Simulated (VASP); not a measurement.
# GaWS2N (an interface model) in VASP: single point with PBEsol+D3(BJ)

Aim: the single point of GaWS2N (an interface model) with PBEsol+D3(BJ).

Everything below comes from runs of VASP 6.6.1. Logs are shortened: lines on timing, memory, paths and dates and some standing lists are left out, and cuts for length are marked.

**1. The cell of the first run**

The cell holds layers of an interface, 5 atoms: a = 3.151 Å, b = 3.151 Å, c = 21.340 Å, α = 90.00°, β = 90.00°, γ = 120.00°.

**2. Single point, PBEsol+D3(BJ)**

INCAR reads:

```
PREC     = Accurate       # precision mode
ENCUT    = 520            # plane-wave cutoff, eV
EDIFF    = 1E-6           # SCF threshold, eV
ISMEAR   = 0              # smearing method
SIGMA    = 0.04           # smearing width, eV
LREAL    = False          # projectors in reciprocal space
LASPH    = True           # aspherical terms in the spheres
NELM     = 120            # most SCF steps
ALGO     = Normal         # electronic algorithm
ISIF     = 2              # what is computed and relaxed
LWAVE    = False          # write WAVECAR
LCHARG   = False          # write CHGCAR
LDIPOL   = True         
IDIPOL   = 3            
DIPOL    = 0.5 0.5 0.514
GGA      = PS             # functional
IVDW     = 12             # dispersion correction
NBANDS   = 30             # bands
GGA_COMPAT= False        
NELMDL   = -8
```

KPOINTS reads:

```
Automatic mesh
0
Gamma
  12 12 1
```

POSCAR reads:

```
GaWS2N
1.0
    3.1512734895      0.0000000000      0.0000000000
   -1.5756367447      2.7290828962      0.0000000000
    0.0000000000      0.0000000000     21.3400000000
S W Ga N
2 1 1 1
Direct
    0.6666666667      0.3333333333      0.3567153123
    0.6666666667      0.3333333333      0.5030965555
    0.3333333333      0.6666666667      0.4299499772
    0.3333333333      0.6666666667      0.6404832492
    0.0000000000      0.0000000000      0.6419198544
```

Potentials or basis: VASP PAW PBE potentials, release 64 (S, W_sv, Ga_d, N).

The run is started by

```sh
cat potpaw_PBE.64/S/POTCAR potpaw_PBE.64/W_sv/POTCAR potpaw_PBE.64/Ga_d/POTCAR potpaw_PBE.64/N/POTCAR > POTCAR
mpirun -np 1 vasp_std > vasp.out
```

OUTCAR:

```text
PREC = Accurate
   ENCUT = 520
   EDIFF = 1E-6
   ISMEAR = 0
   LREAL = False
   LASPH = True
   NELM = 120
   ISIF = 2
   GGA = PS
   IVDW = 12
   NELMDL = -8
 IVDW          = 12

 ion  position               nearest neighbor table
   1  0.667  0.333  0.357-   3 2.40   3 2.40   3 2.40
   2  0.667  0.333  0.503-   3 2.40   3 2.40   3 2.40
   3  0.333  0.667  0.430-   2 2.40   2 2.40   2 2.40   1 2.40   1 2.40   1 2.40
   4  0.333  0.667  0.640-   5 1.82   5 1.82   5 1.82
   5  0.000  0.000  0.642-   4 1.82   4 1.82   4 1.82

  LATTYP: Found a hexagonal cell.
 ALAT       =     3.1512734895
 C/A-ratio  =     6.7718654287

  Lattice vectors:

 A1 = (   3.1512734895,   0.0000000000,   0.0000000000)
 A2 = (  -1.5756367447,   2.7290828962,   0.0000000000)
 A3 = (   0.0000000000,   0.0000000000,  21.3400000000)

Analysis of symmetry for initial positions (statically):
=====================================================================
 Subroutine PRICEL returns:
 Original cell was already a primitive cell.

 Routine SETGRP: Setting up the symmetry group for a
 hexagonal supercell.

 Subroutine GETGRP returns: Found  6 space group operations
 (whereof  6 operations were pure point group operations)
 out of a pool of 24 trial point group operations.

The static configuration has the point symmetry C_3v.

Analysis of symmetry for dynamics (positions and initial velocities):
=====================================================================
 Subroutine PRICEL returns:
 Original cell was already a primitive cell.

 Routine SETGRP: Setting up the symmetry group for a
 hexagonal supercell.

 Subroutine GETGRP returns: Found  6 space group operations
 (whereof  6 operations were pure point group operations)
 out of a pool of 24 trial point group operations.

The dynamic configuration has the point symmetry C_3v.

 Subroutine INISYM returns: Found  6 space group operations
 (whereof  6 operations are pure point group operations),
 and found     1 'primitive' translations

----------------------------------------------------------------------------------------

                                     Primitive cell

  volume of cell :     183.5258

  direct lattice vectors                    reciprocal lattice vectors
     3.151273489  0.000000000  0.000000000     0.317332026  0.183211730  0.000000000
    -1.575636745  2.729082896  0.000000000     0.000000000  0.366423461  0.000000000
     0.000000000  0.000000000 21.340000000     0.000000000  0.000000000  0.046860356

  length of vectors
     3.151273489  3.151273489 21.340000000     0.366423461  0.366423461  0.046860356

  position of ions in fractional coordinates (direct lattice)
     0.666666667  0.333333333  0.356715312
     0.666666667  0.333333333  0.503096556
     0.333333333  0.666666667  0.429949977
     0.333333333  0.666666667  0.640483249
     0.000000000  0.000000000  0.641919854

  ion indices of the primitive-cell ions
   primitive index   ion index
                 1           1
                 2           2
                 3           3
                 4           4
                 5           5

----------------------------------------------------------------------------------------

 KPOINTS: Automatic mesh

Automatic generation of k-mesh.
 Grid dimensions read from file:
 generate k-points for:   12   12    1

 Generating k-lattice:

  Cartesian coordinates                     Fractional coordinates (reciprocal lattice)
     0.026444335  0.015267644  0.000000000     0.083333333  0.000000000  0.000000000
     0.000000000  0.030535288  0.000000000     0.000000000  0.083333333  0.000000000
     0.000000000  0.000000000  0.046860356     0.000000000  0.000000000  1.000000000

  Length of vectors
     0.030535288  0.030535288  0.046860356

  Shift w.r.t. Gamma in fractional coordinates (k-lattice)
     0.000000000  0.000000000  0.000000000

 Subroutine IBZKPT returns following result:
 ===========================================

 Found     19 irreducible k-points:

 Following reciprocal coordinates:
            Coordinates               Weight
  0.000000  0.000000  0.000000      1.000000
  0.083333 -0.000000  0.000000      6.000000
  0.166667 -0.000000  0.000000      6.000000
  0.250000  0.000000  0.000000      6.000000
  0.333333  0.000000  0.000000      6.000000
  0.416667  0.000000  0.000000      6.000000
[... 11 lines left out ...]
  0.333333  0.250000  0.000000     12.000000
  0.333333  0.333333  0.000000      2.000000
   k-points           NKPTS =     19   k-points in BZ     NKDIM =     19   number of bands    NBANDS=     30
   number of dos      NEDOS =    301   number of ions     NIONS =      5
   total plane-waves  NPLWV =  92160
   dimension x,y,z NGX =    24 NGY =   24 NGZ =  160
   dimension x,y,z NGXF=    48 NGYF=   48 NGZF=  320
   ions per type =               2   1   1   1
   NGX,Y,Z   is equivalent  to a cutoff of  12.66, 12.66, 12.46 a.u.
   NGXF,Y,Z  is equivalent  to a cutoff of  25.32, 25.32, 24.93 a.u.
 SYSTEM =  unknown system
   PREC   = accura    normal or accurate (medium, high low for compatibility)
   ISTART =      0    job   : 0-new  1-cont  2-samecut
   ICHARG =      2    charge: 1-file 2-atom 10-const
   ISPIN  =      1    spin polarized calculation?
   LNONCOLLINEAR =      F non collinear calculations
   LSORBIT =      F    spin-orbit coupling
   LASPH  =      T    aspherical Exc in radial PAW
   ENCUT  =  520.0 eV  38.22 Ry    6.18 a.u.   5.86  5.86 39.68*2*pi/ulx,y,z
   NELM   =    120;   NELMIN=  2; NELMDL= -8     # of ELM steps
   EDIFF  = 0.1E-05   stopping-criterion for ELM
   LREAL  =      F    real-space projection
   EDIFFG = 0.1E-04   stopping-criterion for IOM
   NSW    =      0    number of steps for IOM
   IBRION =     -1    ionic relax: 0-MD 1-quasi-New 2-CG
   NFREE  =      0    steps in history (QN), initial steepest desc. (CG)
   ISIF   =      2    stress and relaxation
   ISYM   =      2    0-nonsym 1-usesym 2-fastsym
   POTIM  = 0.5000    time-step for ionic-motion
   TEBEG  =    0.0;   TEEND  =   0.0 temperature during run
   PSTRESS=    0.0 pullay stress
   NELECT =      44.0000    total number of electrons
   NUPDOWN=      -1.0000    fix difference up-down
   EMIN   =  10.00;   EMAX   =-10.00  energy-range for DOS
   EFERMI =   0.00;   METHOD = LEGACY
   ISMEAR =     0;   SIGMA  =   0.04  broadening in eV -4-tet -1-fermi 0-gaus
   EFERMI_NEDOS =   21; number of points for ismear=-14 and -15
   IALGO  =     38    algorithm
   IMIX   =      4    mixing-type and parameters
     AMIX     =   0.40;   BMIX     =  1.00
     AMIX_MAG =   1.60;   BMIX_MAG =  1.00
  volume/ion in A,a.u.               =      36.71       247.70
  Fermi-wavevector in a.u.,A,eV,Ry     =   1.017013  1.921877 14.072725  1.034316
  Thomas-Fermi vector in A             =   2.150390
   LORBIT       =      0    0 simple, 1 ext, 2 COOP (PROOUT), +10 PAW based schemes
   GGA     = PS    functional components
   LHFCALC =     F    Hartree Fock is set to
   AEXX    =    0.0000 exact exchange contribution
   IVDW    =    12    specifies the selected vdW correction
   LEPSILON=     F    determine dielectric tensor
   LRPA    =     F    only Hartree local field effects (RPA)
 non-spin polarized calculation
 Gauss-broadening in eV      SIGMA  =   0.04
  energy-cutoff  :      520.00
  volume of cell :      183.53
 maximum number of plane-waves:      4986
 NGX is ok and might be reduce to    24
   NGX = 11   NGY = 11   NGZ = 79

 dipolmoment           0.000000      0.000000      0.007788 electrons x Angstroem

 number of electron      44.0000003 magnetization

 dipolmoment           0.000000      0.000000     -0.006823 electrons x Angstroem

 Free energy of the ion-electron system (eV)
  ---------------------------------------------------
  ext. energy  EPLUGINS =         0.00000000
  ---------------------------------------------------
  free energy    TOTEN  =       -37.52378100 eV

  energy without entropy =      -37.52378100  energy(sigma->0) =      -37.52378100

 E-fermi :  -0.4248     XC(G=0):  -5.2483

 val. band max:       -0.5940959607   @ k =   0.3333   0.3333   0.0000
 cond. band min:       1.1271830753   @ k =   0.3333   0.3333   0.0000
 fundamental gap:      1.7212790360
 Fermi energy:        -0.4248046881

 k-point     1 :       0.0000    0.0000    0.0000
  band No.  band energies     occupation
      1     -74.6752      2.00000
      2     -38.9541      2.00000
      3     -38.7642      2.00000
      4     -38.7642      2.00000
      5     -16.2005      2.00000
      6     -15.6790      2.00000
[... 22 lines left out ...]
     29       4.5700      0.00000
     30       4.9137      0.00000

 k-point     2 :       0.0833   -0.0000    0.0000
  band No.  band energies     occupation
      1     -74.6739      2.00000
      2     -38.9494      2.00000
      3     -38.7899      2.00000
      4     -38.7701      2.00000
      5     -16.1369      2.00000
      6     -15.5608      2.00000
[... 22 lines left out ...]
     29       4.7647      0.00000
     30       5.3278      0.00000

 k-point     3 :       0.1667   -0.0000    0.0000
  band No.  band energies     occupation
      1     -74.6703      2.00000
      2     -38.9367      2.00000
      3     -38.8598      2.00000
      4     -38.7863      2.00000
      5     -15.9675      2.00000
      6     -15.2227      2.00000
[... 22 lines left out ...]
     29       5.2041      0.00000
     30       6.0730      0.00000

 k-point     4 :       0.2500    0.0000    0.0000
  band No.  band energies     occupation
      1     -74.6654      2.00000
      2     -38.9538      2.00000
      3     -38.9192      2.00000
      4     -38.8084      2.00000
      5     -15.7521      2.00000
      6     -14.7167      2.00000
[... 451 lines left out ...]
     29       6.7067      0.00000
     30       7.3878      0.00000

 k-point    18 :       0.3333    0.2500    0.0000
  band No.  band energies     occupation
      1     -74.6539      2.00000
      2     -39.0734      2.00000
      3     -38.9611      2.00000
      4     -38.8776      2.00000
      5     -15.3371      2.00000
      6     -13.8865      2.00000
[... 22 lines left out ...]
     29       6.7689      0.00000
     30       7.2699      0.00000

 k-point    19 :       0.3333    0.3333    0.0000
  band No.  band energies     occupation
      1     -74.6532      2.00000
      2     -39.0439      2.00000
      3     -39.0063      2.00000
      4     -38.8753      2.00000
      5     -15.3146      2.00000
      6     -13.8870      2.00000
[... 22 lines left out ...]
     29       6.3956      0.00000
     30       7.2591      0.00000

------------------------ aborting loop because EDIFF is reached ----------------------------------------

 vacuum level on the upper side and lower side of the slab       (xc-potential included)        -0.083         0.054

 Edisp (eV)   -1.18448

 E8    (eV) :    -0.7852

  FORCE on cell =-STRESS in cart. coord.  units (eV):
  Direction    XX          YY          ZZ          XY          YZ          ZX
  --------------------------------------------------------------------------------------
  -------------------------------------------------------------------------------------
  Total       0.00945     0.00945     0.00120     0.00000     0.00000    -0.00000
  in kB       0.08249     0.08249     0.01046     0.00000     0.00000    -0.00000
  external pressure =        0.06 kB  Pullay stress =        0.00 kB

 VOLUME and BASIS-vectors are now :
 -----------------------------------------------------------------------------
  energy-cutoff  :      520.00
  volume of cell :      183.53
      direct lattice vectors                 reciprocal lattice vectors
     3.151273489  0.000000000  0.000000000     0.317332026  0.183211730  0.000000000
    -1.575636745  2.729082896  0.000000000     0.000000000  0.366423461  0.000000000
     0.000000000  0.000000000 21.340000000     0.000000000  0.000000000  0.046860356

 POSITION                                       TOTAL-FORCE (eV/Angst)
 -----------------------------------------------------------------------------------
      1.57564      0.90969      7.61230        -0.000000      0.000000     -0.014740
      1.57564      0.90969     10.73608        -0.000000      0.000000      0.014708
     -0.00000      1.81939      9.17513        -0.000000      0.000000     -0.002522
     -0.00000      1.81939     13.66791        -0.000000      0.000000      0.007009
      0.00000      0.00000     13.69857         0.000000     -0.000000     -0.004454
 -----------------------------------------------------------------------------------
    total drift:                               -0.000004      0.000004     -0.000208

  FREE ENERGIE OF THE ION-ELECTRON SYSTEM (eV)
  ---------------------------------------------------
  free  energy   TOTEN  =       -38.7082571149 eV

  energy  without entropy=      -38.7082571149  energy(sigma->0) =      -38.70825711

 vacuum level on the upper side and lower side of the slab         4.800         4.944
```

Run time: 4.1 min. Hardware: 1 thread of Intel Xeon (Emerald Rapids), shared host; peak memory 0.38 GiB.

Results:

```yaml
Free_energy: -38.7083 eV
Largest_force: 0.015 eV/Å
Band_gap_on_the_k_mesh: 1.72 eV
Dispersion_energy_per_atom: -0.237 eV
```

Forces on the atoms (eV/Å):
```
S    0.000  0.000 -0.015
S    0.000  0.000  0.015
W    0.000  0.000 -0.003
Ga   0.000  0.000  0.007
N    0.000  0.000 -0.004
```

Levels at points of the mesh, in eV from the valence-band top:
```tsv
k point	band 18	band 19	band 20	band 21	band 22	band 23	band 24	band 25	band 26	band 27
(0.00, 0.00, 0.00)	-1.79	-1.78	-0.27	-0.27	-0.17	2.78	2.78	2.96	2.96	3.00
(0.50, 0.00, 0.00)	-2.46	-2.24	-1.41	-1.21	-0.45	2.80	3.20	3.53	4.65	4.67
```

Caveat: the PAW data sets were made with another functional, which shifts forces and pressure a little; spin-orbit coupling is left out, which moves the levels of the heavy elements.
